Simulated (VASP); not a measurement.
# Be7Te (P-6m2) in VASP: notebook

Be7Te is run at these levels: PBE; tasks: single point.

All numbers are computed with VASP 6.6.1; they aren't measurements. Logs are shortened: lines on timing, memory, paths and dates and some standing lists are left out, and cuts for length are marked.

### Step 1. The cell of the first run

Symmetry: P-6m2, No. 187, hexagonal system. Conventional cell: a = 5.391 Å, b = 5.391 Å, c = 3.640 Å, α = 90.00°, β = 90.00°, γ = 120.00°. Be (site symmetry mm2) has 10 Be at 2.27 to 3.04 Å and 2 Te at 2.70 Å within 3.1 Å. Be (site symmetry mm2) has 8 Be at 2.04 to 2.72 Å and 2 Te at 2.66 Å within 2.8 Å. Be (site symmetry -6m2) has 12 Be at 2.27 to 2.72 Å within 3.0 Å. Within 3.7 Å of Te (site symmetry -6m2) lie 18 Be at 2.66 to 3.61 Å and 2 Te at 3.64 Å.

The cell was built from a structure type or drawn by symmetry, and may not be a known phase.

### Step 2. Single point, PBE

INCAR

```
PREC = Accurate
ENCUT = 600
EDIFF = 1E-6
ISMEAR = 0
SIGMA = 0.2
LREAL = F
LASPH = T
NELM = 120
ALGO = Normal
ISIF = 2
LWAVE = F
LCHARG = F
GGA = PE
NBANDS = 20
GGA_COMPAT = F
```

KPOINTS

```
Automatic mesh
0
Gamma
  4 4 4
```

POSCAR

```
Be7Te
1.0
    5.3912375539     -0.0000000029      0.0000000000
   -2.6956187744      4.6689486810      0.0000000000
    0.0000000000      0.0000000000      3.6399791233
Be Te
7 1
Direct
    0.1455482642      0.2910965284      0.0000000000
    0.1455482642      0.8544517358      0.0000000000
    0.7089034716      0.8544517358      0.0000000000
    1.0810415236      0.5405207618      0.5000000000
    0.4594792382      0.5405207618      0.5000000000
    0.4594792382     -0.0810415236      0.5000000000
    0.0000000000      0.0000000000      0.5000000000
    0.6666666667      0.3333333333      0.0000000000
```

Potentials or basis: VASP PAW PBE potentials, release 64 (Be, Te).

On the command line:

```console
$ cat potpaw_PBE.64/Be/POTCAR potpaw_PBE.64/Te/POTCAR > POTCAR
$ mpirun -np 1 vasp_std > vasp.out
```

OUTCAR:

```text
PREC = Accurate
   ENCUT = 600
   EDIFF = 1E-6
   ISMEAR = 0
   LREAL = F
   LASPH = T
   NELM = 120
   ISIF = 2
   GGA = PE

 ion  position               nearest neighbor table
   1  0.146  0.291  0.000-   7 2.27   7 2.27   2 2.35   3 2.35   8 2.70   8 2.70
   2  0.146  0.854  0.000-   7 2.27   7 2.27   3 2.35   1 2.35   8 2.70   8 2.70
   3  0.709  0.854  0.000-   7 2.27   7 2.27   2 2.35   1 2.35   8 2.70   8 2.70
   4  0.081  0.541  0.500-   5 2.04   6 2.04   8 2.66   8 2.66
   5  0.459  0.541  0.500-   4 2.04   6 2.04   8 2.66   8 2.66
   6  0.459  0.919  0.500-   5 2.04   4 2.04   8 2.66   8 2.66
   7  0.000  0.000  0.500-   2 2.27   2 2.27   3 2.27   3 2.27   1 2.27   1 2.27
   8  0.667  0.333  0.000-   4 2.66   4 2.66   6 2.66   6 2.66   5 2.66   5 2.66   1 2.70   3 2.70
                             2 2.70   2 2.70   1 2.70   3 2.70

  LATTYP: Found a hexagonal cell.
 ALAT       =     5.3912375539
 C/A-ratio  =     0.6751657828

  Lattice vectors:

 A1 = (   5.3912375539,  -0.0000000029,   0.0000000000)
 A2 = (  -2.6956187744,   4.6689486810,   0.0000000000)
 A3 = (   0.0000000000,   0.0000000000,   3.6399791233)

Analysis of symmetry for initial positions (statically):
=====================================================================
 Subroutine PRICEL returns:
 Original cell was already a primitive cell.

 Routine SETGRP: Setting up the symmetry group for a
 hexagonal supercell.

 Subroutine GETGRP returns: Found 12 space group operations
 (whereof 12 operations were pure point group operations)
 out of a pool of 24 trial point group operations.

The static configuration has the point symmetry D_3h.

Analysis of symmetry for dynamics (positions and initial velocities):
=====================================================================
 Subroutine PRICEL returns:
 Original cell was already a primitive cell.

 Routine SETGRP: Setting up the symmetry group for a
 hexagonal supercell.

 Subroutine GETGRP returns: Found 12 space group operations
 (whereof 12 operations were pure point group operations)
 out of a pool of 24 trial point group operations.

The dynamic configuration has the point symmetry D_3h.

 Subroutine INISYM returns: Found 12 space group operations
 (whereof 12 operations are pure point group operations),
 and found     1 'primitive' translations

----------------------------------------------------------------------------------------

                                     Primitive cell

  volume of cell :      91.6234

  direct lattice vectors                    reciprocal lattice vectors
     5.391237554 -0.000000003  0.000000000     0.185486169  0.107090489  0.000000000
    -2.695618774  4.668948681  0.000000000     0.000000000  0.214180979  0.000000000
     0.000000000  0.000000000  3.639979123     0.000000000  0.000000000  0.274726850

  length of vectors
     5.391237554  5.391237554  3.639979123     0.214180979  0.214180979  0.274726850

  position of ions in fractional coordinates (direct lattice)
     0.145548264  0.291096528  0.000000000
     0.145548264  0.854451736  0.000000000
     0.708903472  0.854451736  0.000000000
     0.081041524  0.540520762  0.500000000
     0.459479238  0.540520762  0.500000000
     0.459479238  0.918958476  0.500000000
     0.000000000  0.000000000  0.500000000
     0.666666667  0.333333333  0.000000000

  ion indices of the primitive-cell ions
   primitive index   ion index
                 1           1
                 2           2
                 3           3
                 4           4
                 5           5
                 6           6
                 7           7
                 8           8

----------------------------------------------------------------------------------------

 KPOINTS: Automatic mesh

Automatic generation of k-mesh.
 Grid dimensions read from file:
 generate k-points for:    4    4    4

 Generating k-lattice:

  Cartesian coordinates                     Fractional coordinates (reciprocal lattice)
     0.046371542  0.026772622  0.000000000     0.250000000 -0.000000000  0.000000000
     0.000000000  0.053545245  0.000000000     0.000000000  0.250000000  0.000000000
     0.000000000  0.000000000  0.068681713     0.000000000  0.000000000  0.250000000

  Length of vectors
     0.053545245  0.053545245  0.068681713

  Shift w.r.t. Gamma in fractional coordinates (k-lattice)
     0.000000000  0.000000000  0.000000000

 Subroutine IBZKPT returns following result:
 ===========================================

 Found     12 irreducible k-points:

 Following reciprocal coordinates:
            Coordinates               Weight
  0.000000  0.000000  0.000000      1.000000
  0.250000  0.000000  0.000000      6.000000
  0.500000  0.000000  0.000000      3.000000
  0.250000  0.250000  0.000000      6.000000
  0.000000  0.000000  0.250000      2.000000
  0.250000  0.000000  0.250000     12.000000
  0.500000  0.000000  0.250000      6.000000
  0.250000  0.250000  0.250000     12.000000
  0.000000  0.000000  0.500000      1.000000
  0.250000  0.000000  0.500000      6.000000
  0.500000  0.000000  0.500000      3.000000
  0.250000  0.250000  0.500000      6.000000
   k-points           NKPTS =     12   k-points in BZ     NKDIM =     12   number of bands    NBANDS=     20
   number of dos      NEDOS =    301   number of ions     NIONS =      8
   total plane-waves  NPLWV =  69120
   dimension x,y,z NGX =    48 NGY =   48 NGZ =   30
   dimension x,y,z NGXF=    96 NGYF=   96 NGZF=   60
   ions per type =               7   1
   NGX,Y,Z   is equivalent  to a cutoff of  14.80, 14.80, 13.70 a.u.
   NGXF,Y,Z  is equivalent  to a cutoff of  29.60, 29.60, 27.40 a.u.
 SYSTEM =  unknown system
   PREC   = accura    normal or accurate (medium, high low for compatibility)
   ISTART =      0    job   : 0-new  1-cont  2-samecut
   ICHARG =      2    charge: 1-file 2-atom 10-const
   ISPIN  =      1    spin polarized calculation?
   LNONCOLLINEAR =      F non collinear calculations
   LSORBIT =      F    spin-orbit coupling
   LASPH  =      T    aspherical Exc in radial PAW
   ENCUT  =  600.0 eV  44.10 Ry    6.64 a.u.  10.77 10.77  7.27*2*pi/ulx,y,z
   NELM   =    120;   NELMIN=  2; NELMDL= -5     # of ELM steps
   EDIFF  = 0.1E-05   stopping-criterion for ELM
   LREAL  =      F    real-space projection
   EDIFFG = 0.1E-04   stopping-criterion for IOM
   NSW    =      0    number of steps for IOM
   IBRION =     -1    ionic relax: 0-MD 1-quasi-New 2-CG
   NFREE  =      0    steps in history (QN), initial steepest desc. (CG)
   ISIF   =      2    stress and relaxation
   ISYM   =      2    0-nonsym 1-usesym 2-fastsym
   POTIM  = 0.5000    time-step for ionic-motion
   TEBEG  =    0.0;   TEEND  =   0.0 temperature during run
   PSTRESS=    0.0 pullay stress
   NELECT =      20.0000    total number of electrons
   NUPDOWN=      -1.0000    fix difference up-down
   EMIN   =  10.00;   EMAX   =-10.00  energy-range for DOS
   EFERMI =   0.00;   METHOD = LEGACY
   ISMEAR =     0;   SIGMA  =   0.20  broadening in eV -4-tet -1-fermi 0-gaus
   EFERMI_NEDOS =   21; number of points for ismear=-14 and -15
   IALGO  =     38    algorithm
   IMIX   =      4    mixing-type and parameters
     AMIX     =   0.40;   BMIX     =  1.00
     AMIX_MAG =   1.60;   BMIX_MAG =  1.00
  volume/ion in A,a.u.               =      11.45        77.29
  Fermi-wavevector in a.u.,A,eV,Ry     =   0.985710  1.862723 13.219761  0.971625
  Thomas-Fermi vector in A             =   2.117038
   LORBIT       =      0    0 simple, 1 ext, 2 COOP (PROOUT), +10 PAW based schemes
   GGA     = PE    functional components
   LHFCALC =     F    Hartree Fock is set to
   AEXX    =    0.0000 exact exchange contribution
   IVDW    =     0    specifies the selected vdW correction
   LEPSILON=     F    determine dielectric tensor
   LRPA    =     F    only Hartree local field effects (RPA)
 non-spin polarized calculation
 Gauss-broadening in eV      SIGMA  =   0.20
  energy-cutoff  :      600.00
  volume of cell :       91.62
 maximum number of plane-waves:      3074
 NGX is ok and might be reduce to    48
   NGX = 21   NGY = 21   NGZ = 15

 number of electron      20.0000000 magnetization

 Free energy of the ion-electron system (eV)
  ---------------------------------------------------
  ext. energy  EPLUGINS =         0.00000000
  ---------------------------------------------------
  free energy    TOTEN  =       -24.90679705 eV

  energy without entropy =      -24.84784081  energy(sigma->0) =      -24.87731893

 E-fermi :   7.0318     XC(G=0): -10.1709

 val. band max:        6.9969357499   @ k =   0.2500   0.0000   0.2500
 cond. band min:       7.1346136811   @ k =   0.2500   0.0000   0.5000
 fundamental gap:      0.1376779312
 Fermi energy:         7.0318045989

 k-point     1 :       0.0000    0.0000    0.0000
  band No.  band energies     occupation
      1      -6.9920      2.00000
      2      -0.3011      2.00000
      3       0.3354      2.00000
      4       0.3354      2.00000
      5       2.0398      2.00000
      6       2.6342      2.00000
[... 12 lines left out ...]
     19      11.9745      0.00000
     20      12.1981      0.00000

 k-point     2 :       0.2500    0.0000    0.0000
  band No.  band energies     occupation
      1      -6.8894      2.00000
      2      -1.5798      2.00000
      3      -0.0022      2.00000
      4       0.6024      2.00000
      5       2.3703      2.00000
      6       3.6213      2.00000
[... 12 lines left out ...]
     19      12.4613      0.00000
     20      13.2162      0.00000

 k-point     3 :       0.5000    0.0000    0.0000
  band No.  band energies     occupation
      1      -6.7751      2.00000
      2      -2.2271      2.00000
      3      -0.2383      2.00000
      4       0.1921      2.00000
      5       4.2590      2.00000
      6       4.3551      2.00000
[... 12 lines left out ...]
     19      13.0810      0.00000
     20      13.6733      0.00000

 k-point     4 :       0.2500    0.2500    0.0000
  band No.  band energies     occupation
      1      -6.7760      2.00000
      2      -1.9767      2.00000
      3      -1.2451      2.00000
      4       2.0564      2.00000
      5       2.5026      2.00000
      6       4.2860      2.00000
[... 12 lines left out ...]
     19      12.0851      0.00000
     20      12.2172      0.00000

 k-point     5 :       0.0000    0.0000    0.2500
  band No.  band energies     occupation
      1      -6.5352      2.00000
      2      -0.2670      2.00000
      3       0.7766      2.00000
      4       0.7766      2.00000
      5       1.2602      2.00000
      6       2.3930      2.00000
[... 12 lines left out ...]
     19      14.0168      0.00000
     20      15.5595      0.00000

 k-point     6 :       0.2500    0.0000    0.2500
  band No.  band energies     occupation
      1      -6.4376      2.00000
      2      -1.1040      2.00000
      3       0.4866      2.00000
      4       0.6561      2.00000
      5       1.3854      2.00000
      6       2.7703      2.00000
[... 12 lines left out ...]
     19      13.4550      0.00000
     20      14.2569      0.00000

 k-point     7 :       0.5000    0.0000    0.2500
  band No.  band energies     occupation
      1      -6.3298      2.00000
      2      -1.6894      2.00000
      3       0.2756      2.00000
      4       0.5430      2.00000
      5       1.5645      2.00000
      6       2.7317      2.00000
[... 12 lines left out ...]
     19      12.6441      0.00000
     20      13.6958      0.00000

 k-point     8 :       0.2500    0.2500    0.2500
  band No.  band energies     occupation
      1      -6.3306      2.00000
      2      -1.4492      2.00000
      3      -0.7145      2.00000
      4       1.2421      2.00000
      5       2.4105      2.00000
      6       2.9517      2.00000
[... 12 lines left out ...]
     19      12.8718      0.00000
     20      13.1545      0.00000

 k-point     9 :       0.0000    0.0000    0.5000
  band No.  band energies     occupation
      1      -5.8891      2.00000
      2      -1.4739      2.00000
      3       1.3804      2.00000
      4       1.3804      2.00000
      5       1.9550      2.00000
      6       2.3595      2.00000
[... 12 lines left out ...]
     19      14.3467      0.00000
     20      15.5847      0.00000

 k-point    10 :       0.2500    0.0000    0.5000
  band No.  band energies     occupation
      1      -5.8075      2.00000
      2      -1.1642      2.00000
      3       0.0950      2.00000
      4       1.2680      2.00000
      5       1.6328      2.00000
      6       2.4864      2.00000
[... 12 lines left out ...]
     19      13.8889      0.00000
     20      15.5134      0.00000

 k-point    11 :       0.5000    0.0000    0.5000
  band No.  band energies     occupation
      1      -5.7190      2.00000
      2      -0.6025      2.00000
      3      -0.5196      2.00000
      4       0.6020      2.00000
      5       1.1672      2.00000
      6       2.1677      2.00000
[... 12 lines left out ...]
     19      12.6111      0.00000
     20      13.8259      0.00000

 k-point    12 :       0.2500    0.2500    0.5000
  band No.  band energies     occupation
      1      -5.7196      2.00000
      2      -0.6496      2.00000
      3      -0.2784      2.00000
      4       0.4053      2.00000
      5       1.0122      2.00000
      6       1.5907      2.00000
[... 12 lines left out ...]
     19      12.1003      0.00000
     20      13.7539      0.00000

------------------------ aborting loop because EDIFF is reached ----------------------------------------

  FORCE on cell =-STRESS in cart. coord.  units (eV):
  Direction    XX          YY          ZZ          XY          YZ          ZX
  --------------------------------------------------------------------------------------
  -------------------------------------------------------------------------------------
  Total        0.0124895      0.0124895     -0.1200334      0.0000000      0.0000000      0.0000000
  in kB        0.2183980      0.2183980     -2.0989698      0.0000000      0.0000000      0.0000000
  external PRESSURE =      -0.5540579 kB  Pullay stress =       0.0000000 kB

 VOLUME and BASIS-vectors are now :
 -----------------------------------------------------------------------------
  energy-cutoff  :      600.00
  volume of cell :       91.62
      direct lattice vectors                 reciprocal lattice vectors
     5.391237554 -0.000000003  0.000000000     0.185486169  0.107090489  0.000000000
    -2.695618774  4.668948681  0.000000000     0.000000000  0.214180979  0.000000000
     0.000000000  0.000000000  3.639979123     0.000000000  0.000000000  0.274726850

 POSITION                                       TOTAL-FORCE (eV/Angst)
 -----------------------------------------------------------------------------------
      0.00000      1.35911      0.00000         0.000000      0.005806     -0.000000
     -1.51859      3.98939      0.00000         0.005028     -0.002903     -0.000000
      1.51859      3.98939      0.00000        -0.005028     -0.002903     -0.000000
     -1.02012      2.52366      1.81999        -0.011921     -0.006882      0.000000
      1.02012      2.52366      1.81999         0.011921     -0.006882      0.000000
      0.00000      4.29057      1.81999         0.000000      0.013765     -0.000000
      0.00000      0.00000      1.81999        -0.000000      0.000000     -0.000000
      2.69562      1.55632      0.00000        -0.000000      0.000000     -0.000000
 -----------------------------------------------------------------------------------
    total drift:                               -0.000000      0.000000      0.000000

  FREE ENERGIE OF THE ION-ELECTRON SYSTEM (eV)
  ---------------------------------------------------
  free  energy   TOTEN  =       -24.9067970522 eV

  energy  without entropy=      -24.8478408134  energy(sigma->0) =      -24.87731893
```

Wall time 20 s (1 thread of Intel Xeon 6975P-C (Granite Rapids), shared host); peak memory 0.24 GiB.

Results:

```
Free energy            : -24.9068 eV
Pressure               : -0.1 GPa
Largest force          : 0.014 eV/Å
Band gap on the k mesh : zero (bands 10 and 11 overlap by 1.79 eV)
```

Forces in eV/Å, atoms in the order of the input:
```
Be   0.000  0.006  0.000
Be   0.005 -0.003  0.000
Be  -0.005 -0.003  0.000
Be  -0.012 -0.007  0.000
Be   0.012 -0.007  0.000
Be   0.000  0.014  0.000
Be   0.000  0.000  0.000
Te   0.000  0.000  0.000
```

Stress tensor (GPa, compression positive):
```
 0.02  0.00  0.00
 0.00  0.02  0.00
 0.00  0.00 -0.21
```

Levels at points of the mesh, in eV from the Fermi level:
```tsv
k point	band 6	band 7	band 8	band 9	band 10	band 11	band 12	band 13	band 14	band 15
(0.00, 0.00, 0.00)	-4.40	-4.40	-3.75	0.75	0.80	2.72	2.72	3.23	3.74	4.24
(0.50, 0.00, 0.00)	-2.68	-1.80	-1.47	-1.38	-0.30	0.23	0.87	1.36	2.07	2.53
(0.00, 0.00, 0.50)	-4.67	-3.41	-3.33	-3.33	-1.19	-0.99	-0.99	-0.76	-0.76	6.21
(0.50, 0.00, 0.50)	-4.86	-4.45	-3.80	-0.54	0.44	0.71	0.91	1.36	2.72	2.95
```

Caveat: the k points lie up to 0.43 Å⁻¹ apart, too coarse for converged energies and pressures of a metal; spin-orbit coupling is left out, which moves the levels of the heavy elements.

### Step 3. Single point, PBE

This run uses another cell than the first one, of 11.43 Å³/atom.

INCAR

```
PREC = Accurate ; ENCUT = 600
EDIFF = 1E-6 ; ISMEAR = 0
SIGMA = 0.2 ; LREAL = False
LASPH = True ; NELM = 120
ALGO = Normal ; ISIF = 2
LWAVE = False ; LCHARG = True
GGA = PE ; LELF = True
LVHAR = True ; NBANDS = 20
GGA_COMPAT = False
```

KPOINTS is that of step 2.

POSCAR

```
Be7Te
1.0
    5.3957284915      0.0000000000      0.0000000000
   -2.6978642458      4.6728379456      0.0000000000
    0.0000000000      0.0000000000      3.6257416178
Be Te
7 1
Direct
    0.5210880538      0.0421761076      0.5000000000
    0.9578238924      0.4789119462      0.5000000000
    0.5210880538      0.4789119462      0.5000000000
    0.2068473900      0.7931526100      0.0000000000
    0.5863052199      0.7931526100      0.0000000000
    0.2068473900      0.4136947801      0.0000000000
    0.6666666667      0.3333333333      0.0000000000
    0.0000000000      0.0000000000      0.5000000000
```

Potentials or basis: VASP PAW PBE potentials, release 64 (Be, Te).

On the command line:

```console
$ cat potpaw_PBE.64/Be/POTCAR potpaw_PBE.64/Te/POTCAR > POTCAR
$ mpirun -np 1 vasp_std > vasp.out
```

It took 25 s on 1 thread of Intel Xeon 6975P-C (Granite Rapids), shared host; peak memory 0.25 GiB.

The run converged. Its results:

```yaml
Free_energy: -24.9064 eV
Pressure: 0.1 GPa
Largest_force: 0.048 eV/Å
Band_gap_on_the_k_mesh: zero (bands 10 and 11 overlap by 1.81 eV)
```

Forces on the atoms (eV/Å):
```
Be   0.000 -0.005  0.000
Be   0.004  0.003  0.000
Be  -0.004  0.003  0.000
Be   0.041 -0.024  0.000
Be  -0.041 -0.024  0.000
Be   0.000  0.048  0.000
Be   0.000  0.000  0.000
Te   0.000  0.000  0.000
```

Stress tensor (GPa, compression positive):
```
0.01 0.00 0.00
0.00 0.01 0.00
0.00 0.00 0.34
```

Levels at points of the mesh, in eV from the Fermi level:
| k point | band 8 | band 9 | band 10 | band 11 | band 12 | band 13 |
| --- | --- | --- | --- | --- | --- | --- |
| (0.00, 0.00, 0.00) | -3.71 | 0.81 | 0.82 | 2.74 | 2.74 | 3.29 |
| (0.50, 0.00, 0.00) | -1.49 | -1.35 | -0.33 | 0.22 | 0.90 | 1.40 |
| (0.00, 0.00, 0.50) | -3.34 | -3.34 | -1.18 | -0.99 | -0.99 | -0.77 |
| (0.50, 0.00, 0.50) | -3.81 | -0.55 | 0.44 | 0.70 | 0.90 | 1.34 |

Caveat: the k points lie up to 0.43 Å⁻¹ apart, too coarse for converged energies and pressures of a metal; spin-orbit coupling is left out, which moves the levels of the heavy elements.

[end of part 1 of 2]
